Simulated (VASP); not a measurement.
Wanted: the native input for a VASP 6.6.1 run.

```yaml
Task: single point
Functional: PBE
Potentials_or_basis: VASP PAW PBE potentials, release 64 (Pb_d, F)
Cutoff: 520 eV
k_mesh: 8 × 8 × 8
Occupations: fermi-dirac, width 0.02 eV
Spin: no spin polarisation
Dipole_correction: no
Further_INCAR_settings: ALGO = Normal; EDIFF = 1e-06; NBANDS = 21
```

The structure of PbF2 lies in POSCAR:

```
PbF2
1.0
    0.0000000000      2.9604388914      3.0942507293
    2.9604388914      0.0000000000      3.0942507293
    2.9604388914      2.9604388914      0.0000000000
Pb F
1 2
Direct
    0.0000000000      0.0000000000      0.0000000000
    0.2500000000      0.2500000000      0.2500000000
    0.7500000000      0.7500000000      0.7500000000
```

This cell differs from its parent crystal: uniaxial z strain +4.5%.

These files were run (other wordings do the same):

INCAR

```
PREC     = Accurate       # precision mode
ENCUT    = 520            # plane-wave cutoff, eV
EDIFF    = 1E-6           # SCF threshold, eV
ISMEAR   = -1             # smearing method
SIGMA    = 0.02           # smearing width, eV
LREAL    = F              # projectors in reciprocal space
LASPH    = T              # aspherical terms in the spheres
NELM     = 100            # most SCF steps
ALGO     = Normal         # electronic algorithm
ISIF     = 2              # what is computed and relaxed
LWAVE    = F              # write WAVECAR
LCHARG   = F              # write CHGCAR
GGA      = PE             # functional
NBANDS   = 21             # bands
```

KPOINTS

```
regular mesh
0
Gamma
  8 8 8
```

Potentials or basis: VASP PAW PBE potentials, release 64 (Pb_d, F).

The run is started by

```bash
$ cat potpaw_PBE.64/Pb_d/POTCAR potpaw_PBE.64/F/POTCAR > POTCAR
$ mpirun -np 1 vasp_std > vasp.out
```

Results of the run:

```json
{
  "Pressure": "-0.5 GPa",
  "Band gap on the k mesh": "4.30 eV (least direct gap 4.51 eV)"
}
```

Caveat: the cell differs from its parent crystal (uniaxial z strain +4.5%); the structure was generated, so it needn't be the stable form of PbF2; spin-orbit coupling is left out, which moves the levels of the heavy elements.

Run time: 45 s on 1 thread of Intel(R) Xeon(R) Platinum 8488C (Sapphire Rapids) (shared host), peak memory 0.21 GiB.
